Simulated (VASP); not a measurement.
Input of a VASP 6.6.1 run:

INCAR

```
SYSTEM = Si64C
PREC = Accurate
ENCUT = 520
EDIFF = 1E-6
ISMEAR = -1
SIGMA = 0.05
LREAL = Auto
LASPH = .TRUE.
NELM = 200
ALGO = Normal
ISIF = 2
LWAVE = .FALSE.
LCHARG = .FALSE.
ISPIN = 2
MAGMOM = 0 0 0 0 0 0 0 0.091 0 0 0 0 0 0 0 0 0 0.091 0 0 0 0 0 0 0.091 0.091 0 0 0 0 0 0 0 0 0.091 0 0 0 0 0 0.091 0 0.091 0 0 0 0 0 0 0 0 0 0.091 0 0 0 0.091 0 0 0 0.091 0 0 0 0.091
LORBIT = 11
GGA = PS
NELECT = 257.0
ISYM = -1
NBANDS = 172
GGA_COMPAT = .FALSE.
```

Contents of KPOINTS:

```
explicit points
1
Reciprocal
  0.25000000   0.25000000   0.25000000 1
```

File POSCAR:

```
Si64C
1.0
   10.8655790000      0.0000000000      0.0000000000
    0.0000000000     10.8655790000      0.0000000000
    0.0000000000      0.0000000000     10.8655790000
Si C
64 1
Direct
    0.0032790000      0.9998840000      0.9998330000
    0.0047390000      0.0030090000      0.4996050000
    0.0047100000      0.4996050000      0.0029570000
    0.9804600000      0.5143790000      0.5142180000
    0.5007980000      0.9990480000      0.9990460000
    0.5031700000      0.9986090000      0.5019990000
    0.5031620000      0.5020160000      0.9985630000
    0.5089800000      0.5040830000      0.5040710000
    0.1313630000      0.1230530000      0.1230570000
    0.1316010000      0.1367490000      0.6127310000
    0.1314980000      0.6126640000      0.1368340000
    0.1301140000      0.6246970000      0.6246880000
    0.6305560000      0.1208590000      0.1208300000
    0.6282800000      0.1233510000      0.6254630000
    0.6282640000      0.6254490000      0.1233490000
    0.6308570000      0.6292060000      0.6291870000
    0.2531410000      0.2512130000      0.9995540000
    0.2736330000      0.2606540000      0.4888440000
    0.2500070000      0.7456260000      0.0059610000
    0.2525560000      0.7512470000      0.5001810000
    0.7511280000      0.2476910000      0.9951870000
    0.7498130000      0.2502640000      0.5008940000
    0.7534030000      0.7506680000      0.0001700000
    0.7506820000      0.7564300000      0.5030180000
    0.3863030000      0.3702050000      0.1197550000
    0.3862060000      0.3794020000      0.6294390000
    0.3772480000      0.8739870000      0.1241660000
    0.3769620000      0.8754340000      0.6257680000
    0.8703760000      0.3767480000      0.1187740000
    0.8688890000      0.3736540000      0.6315380000
    0.8817480000      0.8713420000      0.1239750000
    0.8814110000      0.8772960000      0.6249590000
    0.2531710000      0.9995740000      0.2512150000
    0.2500440000      0.0058980000      0.7456830000
    0.2736180000      0.4887990000      0.2607110000
    0.2525730000      0.5001780000      0.7512120000
    0.7511950000      0.9952790000      0.2476600000
    0.7534400000      0.0001820000      0.7506540000
    0.7498430000      0.5009120000      0.2502430000
    0.7507790000      0.5030390000      0.7563240000
    0.3863320000      0.1197920000      0.3701950000
    0.3772580000      0.1241740000      0.8740010000
    0.3861860000      0.6294570000      0.3794230000
    0.3769340000      0.6257920000      0.8754290000
    0.8704290000      0.1188710000      0.3767620000
    0.8817550000      0.1240410000      0.8712960000
    0.8687880000      0.6316930000      0.3736350000
    0.8814080000      0.6250030000      0.8772750000
    0.9838570000      0.2360040000      0.2359200000
    0.0045150000      0.2526660000      0.7476360000
    0.0044730000      0.7477200000      0.2526510000
    0.0034620000      0.7505260000      0.7504980000
    0.5085840000      0.2480870000      0.2480450000
    0.5037230000      0.2482840000      0.7520390000
    0.5037170000      0.7520450000      0.2482810000
    0.5007630000      0.7524150000      0.7524050000
    0.0591910000      0.3759410000      0.3756000000
    0.1283310000      0.3748230000      0.8748730000
    0.1283330000      0.8749110000      0.3748210000
    0.1295740000      0.8741630000      0.8742060000
    0.6276400000      0.3751680000      0.3751410000
    0.6266360000      0.3754320000      0.8746620000
    0.6266230000      0.8747560000      0.3753670000
    0.6291280000      0.8748840000      0.8748610000
    0.2230080000      0.3747260000      0.3748200000
```

Potentials or basis: VASP PAW PBE potentials, release 64 (Si, C).

Launch:

```console
$ cat potpaw_PBE.64/Si/POTCAR potpaw_PBE.64/C/POTCAR > POTCAR
$ mpirun -np 1 vasp_std > vasp.out
```

Task: What does it give for the net moment?

Result: 0.00 μB per cell.

Task: Predict the largest force.

Result: 0.114 eV/Å.

Forces on the atoms (eV/Å):
```
Si   0.036 -0.038 -0.037
Si   0.045 -0.036 -0.031
Si   0.045 -0.032 -0.035
Si   0.015  0.020  0.023
Si   0.047 -0.031 -0.030
Si   0.029 -0.028 -0.010
Si   0.029 -0.012 -0.027
Si   0.042 -0.035 -0.034
Si  -0.039  0.004  0.003
Si  -0.029  0.035  0.032
Si  -0.028  0.034  0.033
Si  -0.048  0.028  0.027
Si  -0.049  0.035  0.035
Si  -0.031  0.023  0.028
Si  -0.031  0.029  0.022
Si  -0.052  0.028  0.028
Si   0.038 -0.011 -0.027
Si  -0.021 -0.076 -0.020
Si   0.025 -0.028 -0.042
Si   0.046 -0.029 -0.033
Si   0.054 -0.089 -0.041
Si   0.034 -0.023 -0.030
Si   0.041 -0.029 -0.031
Si   0.042 -0.024 -0.014
Si  -0.007 -0.020  0.034
Si  -0.009  0.100  0.039
Si  -0.037  0.032  0.024
Si  -0.040  0.037  0.030
Si  -0.024  0.087  0.028
Si  -0.019  0.009  0.022
Si  -0.044  0.034  0.045
Si  -0.048  0.029  0.031
Si   0.038 -0.027 -0.011
Si   0.026 -0.043 -0.028
Si  -0.019 -0.024 -0.071
Si   0.045 -0.033 -0.028
Si   0.053 -0.042 -0.087
Si   0.040 -0.032 -0.028
Si   0.033 -0.030 -0.023
Si   0.041 -0.015 -0.023
Si  -0.007  0.034 -0.022
Si  -0.037  0.025  0.032
Si  -0.009  0.039  0.098
Si  -0.040  0.030  0.036
Si  -0.023  0.029  0.085
Si  -0.043  0.044  0.034
Si  -0.020  0.022  0.007
Si  -0.048  0.032  0.028
Si   0.042 -0.076 -0.074
Si   0.040 -0.028 -0.032
Si   0.041 -0.033 -0.028
Si   0.033 -0.036 -0.036
Si   0.033 -0.031 -0.031
Si   0.038 -0.075 -0.029
Si   0.039 -0.029 -0.074
Si   0.044 -0.030 -0.029
Si  -0.052  0.039  0.041
Si  -0.055  0.028  0.030
Si  -0.055  0.030  0.027
Si  -0.017  0.042  0.041
Si  -0.034  0.028  0.027
Si  -0.045  0.066  0.034
Si  -0.045  0.034  0.065
Si  -0.043  0.030  0.030
C   -0.008  0.007 -0.003
```

Caveat: the cell carries a net charge on a neutralising background, which shifts energy and pressure; the PAW data sets were made with another functional, which shifts forces and pressure a little.

Run time: the PBEsol single point behind this (65 atoms in its input) took 14 min on one MPI rank of Intel Xeon 6975P-C (Granite Rapids). The host was shared, so the time is rough.
